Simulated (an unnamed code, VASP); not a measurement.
**GeB2C3: VASP beside the unnamed code**

File INCAR:

```
SYSTEM = GeB2C3
  ALGO = Normal
  EDIFF = 1E-6
  EDIFFG = -0.04
  ENCUT = 600
  GGA = PE
  IBRION = 2
  ISIF = 3
  ISMEAR = 0
  LASPH = .TRUE.
  LCHARG = .FALSE.
  LREAL = .FALSE.
  LWAVE = .FALSE.
  NELM = 80
  NSW = 90
  PREC = Accurate
  SIGMA = 0.1
```

File KPOINTS:

```
k-points
0
G
  6 6 6
  0 0 0
```

Contents of POSCAR:

```
GeB2C3
1.0
    2.4493080300      1.4141086500      3.9398499600
   -2.4493080300      1.4141086500      3.9398499600
    0.0000000000     -2.8282173100      3.9398499600
Ge B C
1 2 3
Direct
    0.0000000000      0.0000000000      0.0000000000
    0.6289240100      0.6289240100      0.6289240100
    0.3710759900      0.3710759900      0.3710759900
    0.0000000000      0.5000000000      0.0000000000
    0.5000000000      0.0000000000      0.0000000000
    0.0000000000      0.0000000000      0.5000000000
```

Input for the unnamed code:

```yaml
crystal:
  lattice:
    - [2.44930803, 1.41410865, 3.93984996]
    - [-2.44930803, 1.41410865, 3.93984996]
    - [0.0, -2.82821731, 3.93984996]
  atoms:
    - { symbol: Ge, position: [0.0, 0.0, 0.0] }
    - { symbol: B, position: [0.62892401, 0.62892401, 0.62892401] }
    - { symbol: B, position: [0.37107599, 0.37107599, 0.37107599] }
    - { symbol: C, position: [0.0, 0.5, 0.0] }
    - { symbol: C, position: [0.5, 0.0, 0.0] }
    - { symbol: C, position: [0.0, 0.0, 0.5] }
basis:
  ecutwfc: 420
kpoints:
  mp_grid: { grid: [6, 6, 6] }
hamiltonian:
  xc: pbe
scf:
  occupations: { method: gaussian, width: 0.1 }
  lower_state_search: "off"
output:
  forces: true
  stress: true
  eigenvalues: true
relax:
  adjacent_minimum: "off"
  f_tol: 0.04
  max_steps: 70
  cell: { stress_tol: 0.4 }
```

Change from the starting cell: species swapped into the Zr2Al3Cr type (R-3m, No. 166).

Alike in both runs: task relaxation of cell and atoms; functional PBE; k mesh 6 × 6 × 6; occupations gaussian, width 0.1 eV; no spin polarisation.

|  | VASP | unnamed code |
| --- | --- | --- |
| version | VASP 6.6.1 | unnamed code |
| potentials or method | VASP PAW PBE potentials, release 64 (Ge_d, B, C), cutoff 600 eV | scalar-relativistic, plane waves, PAW |
| valence electrons in the cell | 32 | 32 |

|  | VASP | unnamed code | unnamed code less VASP |
| --- | --- | --- | --- |
| gap on the k mesh at the Fermi level, each at its own relaxed structure (eV) | none | none | - |
| relaxed volume (Å³/atom) | 9.62 | 15.90 | +6.281 |
| relaxed length of the cell vector where the two differ most in proportion (Å) | 3.886 | 5.213 | +1.3272 |

A gap of «none» marks a metal or a gap that the smearing closes. One of these differences is far larger than is usual between the two programs; its cause wasn't traced.

Noted on VASP's run: the volume moved by over 15 %.

Time and hardware:

- unnamed code: 173 s of wall time on 1 thread of an Arm Neoverse N1, started by `dft run input.yaml --threads 1 --pin off --max-ram 2560MiB --backend cpu --events-out ev --progress --plain --runs-dir out`.

Each run was timed once on a host shared with other jobs, which can slow it. The unnamed code's time covers its whole relaxation, of 24 steps. The unnamed code was a development build.
